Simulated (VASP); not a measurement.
Here is a VASP 6.6.1 calculation.

The input POSCAR:

```
Li16Br3Cl13
1.0
   10.2667050000      0.0000000000      0.0000000000
    0.0000000000     10.2667050000      0.0000000000
    0.0000000000      0.0000000000     10.2667050000
Br Cl Li
6 26 32
Direct
    0.2519340000      0.0000000000      0.0001910000
    0.2509310000      0.0008700000      0.5004230000
    0.9987770000      0.2520340000      0.0011830000
    0.9976740000      0.9989790000      0.7495060000
    0.5010960000      0.4989500000      0.2503840000
    0.2489730000      0.7488680000      0.2504380000
    0.2501640000      0.4999990000      0.9972670000
    0.2487110000      0.4989330000      0.5026820000
    0.7474910000      0.9987160000      0.0017010000
    0.7486050000      0.9999960000      0.4995700000
    0.7496450000      0.5011000000      0.9987980000
    0.7509170000      0.5000270000      0.5018530000
    0.9981640000      0.2528990000      0.4995530000
    0.9968170000      0.7475590000      0.0003200000
    0.9966820000      0.7474220000      0.5003850000
    0.5014760000      0.2503030000      0.9990330000
    0.5017160000      0.2503240000      0.5017480000
    0.5028890000      0.7496350000      0.9975450000
    0.5027360000      0.7498410000      0.5031740000
    0.9953640000      0.9999550000      0.2518900000
    0.9981670000      0.5000860000      0.2515500000
    0.9993670000      0.5010230000      0.7487410000
    0.5039730000      0.0009240000      0.2505400000
    0.5025290000      0.0000120000      0.7502010000
    0.5005570000      0.5000280000      0.7500090000
    0.2498570000      0.2513510000      0.2519650000
    0.2529090000      0.2538990000      0.7488710000
    0.2512200000      0.7457660000      0.7501480000
    0.7499020000      0.2490610000      0.2518710000
    0.7473850000      0.2514990000      0.7490160000
    0.7507460000      0.7508540000      0.2506020000
    0.7487020000      0.7484770000      0.7502770000
    0.9902950000      0.9920220000      0.0080080000
    0.9909030000      0.9984270000      0.4937560000
    0.9975730000      0.5070580000      0.9992340000
    0.9978530000      0.5016150000      0.4998510000
    0.5080630000      0.9982910000      0.0004940000
    0.5081420000      0.9996860000      0.5003690000
    0.5021170000      0.5017320000      0.9931030000
    0.5023320000      0.5006250000      0.5071860000
    0.2577110000      0.2587040000      0.9979430000
    0.2522800000      0.2583500000      0.5019740000
    0.2527370000      0.7413580000      0.9928510000
    0.2495980000      0.7410510000      0.5077030000
    0.7428410000      0.2519690000      0.9998320000
    0.7485900000      0.2521400000      0.5007740000
    0.7486660000      0.7479550000      0.9988320000
    0.7492520000      0.7480090000      0.5021610000
    0.2489200000      0.0082740000      0.2502440000
    0.2578280000      0.0022720000      0.7502780000
    0.2423220000      0.4927890000      0.2496600000
    0.2499010000      0.4986070000      0.7496630000
    0.7495260000      0.0015520000      0.2512650000
    0.7430110000      0.0005120000      0.7507550000
    0.7565770000      0.4982450000      0.2504900000
    0.7496510000      0.4999620000      0.7503590000
    0.9980170000      0.2502860000      0.2576690000
    0.9991470000      0.2571560000      0.7427880000
    0.9925620000      0.7497100000      0.2520940000
    0.9977310000      0.7429530000      0.7485350000
    0.5020970000      0.2430340000      0.2526960000
    0.5008790000      0.2504330000      0.7489840000
    0.5075250000      0.7568910000      0.2512650000
    0.5017310000      0.7498630000      0.7500400000
```

File INCAR.step1:

```
SYSTEM = Li16Br3Cl13
PREC     = Accurate       ! precision mode
ENCUT    = 520            ! plane-wave cutoff, eV
EDIFF    = 1E-5           ! SCF threshold, eV
ISMEAR   = -1             ! smearing method
SIGMA    = 0.05           ! smearing width, eV
LREAL    = Auto         
LASPH    = .TRUE.         ! aspherical terms in the spheres
NELM     = 80             ! most SCF steps
ALGO     = Normal         ! electronic algorithm
ISIF     = 2              ! what is computed and relaxed
LWAVE    = .TRUE.         ! write WAVECAR
NBANDS   = 198            ! bands
GGA      = PE             ! functional
LUSENCCL = .FALSE.
```

File INCAR.step2:

```
SYSTEM = Li16Br3Cl13
PREC     = Accurate       ! precision mode
ENCUT    = 520            ! plane-wave cutoff, eV
EDIFF    = 1E-6           ! SCF threshold, eV
ISMEAR   = -1             ! smearing method
SIGMA    = 0.05           ! smearing width, eV
LREAL    = Auto         
LASPH    = .TRUE.         ! aspherical terms in the spheres
NELM     = 80             ! most SCF steps
ALGO     = Normal         ! electronic algorithm
ISIF     = 2              ! what is computed and relaxed
LWAVE    = .FALSE.        ! write WAVECAR
LCHARG   = .TRUE.         ! write CHGCAR
GGA      = PE             ! functional
LHFCALC  = .TRUE.         ! exact exchange
HFSCREEN = 0.2079         ! screening, 1/A
PRECFOCK = Fast         
LELF     = .TRUE.         ! ELF
LVHAR    = .TRUE.       
NBANDS   = 198            ! bands
ISTART   = 1            
LUSENCCL = .FALSE.
```

Contents of KPOINTS:

```
Automatic mesh
0
G
  1 1 1
  0 0 0
```

Potentials or basis: VASP PAW PBE potentials, release 64 (Br, Cl, Li_sv).

Command:

```console
$ cat potpaw_PBE.64/Br/POTCAR potpaw_PBE.64/Cl/POTCAR potpaw_PBE.64/Li_sv/POTCAR > POTCAR
$ cp INCAR.step1 INCAR
$ mpirun -np 1 vasp_gam > vasp.out
$ cp INCAR.step2 INCAR
$ mpirun -np 1 vasp_gam > vasp.out
```

**Question.** Estimate the band gap on the k mesh.

**Answer.** 7.27 eV.

**Question.** Estimate the largest force.

**Answer.** 0.049 eV/Å.

Forces on the atoms (eV/Å):
```
Br   0.002  0.000 -0.001
Br  -0.001  0.002 -0.002
Br  -0.005  0.007  0.001
Br  -0.003 -0.001 -0.006
Br   0.001  0.006 -0.002
Br   0.001  0.001 -0.005
Cl   0.001  0.002 -0.005
Cl  -0.004 -0.003  0.013
Cl  -0.008 -0.003  0.000
Cl  -0.006  0.002 -0.005
Cl   0.001  0.005 -0.004
Cl   0.000 -0.001  0.002
Cl  -0.007  0.011 -0.004
Cl  -0.014 -0.013 -0.001
Cl  -0.009 -0.014  0.003
Cl   0.009  0.000 -0.008
Cl   0.008  0.000  0.005
Cl   0.008 -0.001 -0.008
Cl   0.014 -0.004  0.007
Cl  -0.010  0.001  0.004
Cl  -0.008 -0.001  0.011
Cl  -0.003  0.005  0.001
Cl   0.017  0.007  0.005
Cl   0.012  0.001  0.002
Cl   0.001  0.000  0.001
Cl   0.001  0.006  0.005
Cl   0.007  0.014 -0.002
Cl   0.006 -0.013 -0.001
Cl  -0.003 -0.001  0.009
Cl  -0.011  0.007 -0.002
Cl   0.000  0.000  0.002
Cl  -0.007 -0.008  0.000
Li   0.017  0.026 -0.032
Li   0.021  0.004  0.036
Li   0.017 -0.032  0.013
Li   0.013 -0.011  0.006
Li  -0.028  0.010 -0.003
Li  -0.024  0.000  0.000
Li  -0.013 -0.010  0.037
Li  -0.016 -0.005 -0.032
Li  -0.030 -0.023  0.016
Li  -0.016 -0.025 -0.013
Li  -0.024  0.022  0.031
Li   0.011  0.024 -0.029
Li   0.034 -0.011  0.003
Li   0.007 -0.013 -0.004
Li   0.007  0.012  0.005
Li   0.009  0.011 -0.011
Li   0.012 -0.029 -0.001
Li  -0.035 -0.009  0.000
Li   0.032  0.031  0.007
Li   0.002  0.010  0.010
Li   0.005 -0.008 -0.017
Li   0.039 -0.002 -0.005
Li  -0.035  0.011 -0.005
Li   0.007 -0.002 -0.005
Li   0.012 -0.005 -0.031
Li   0.010 -0.034  0.033
Li   0.032  0.002 -0.011
Li   0.016  0.038  0.012
Li  -0.017  0.036 -0.019
Li  -0.011 -0.005  0.005
Li  -0.033 -0.030 -0.011
Li  -0.012  0.001 -0.001
```

Caveat: the k points lie up to 0.61 Å⁻¹ apart; the PAW data sets were made with another functional, which shifts forces and pressure a little. A k mesh can miss the band edges.

Time and hardware: the HSE06 single point behind this (64 atoms in its input) needed 2.5 min of wall time on one NVIDIA H100 GPU, with one MPI rank of Intel Xeon Platinum 8481C (Sapphire Rapids). The host and GPU were shared with other jobs.
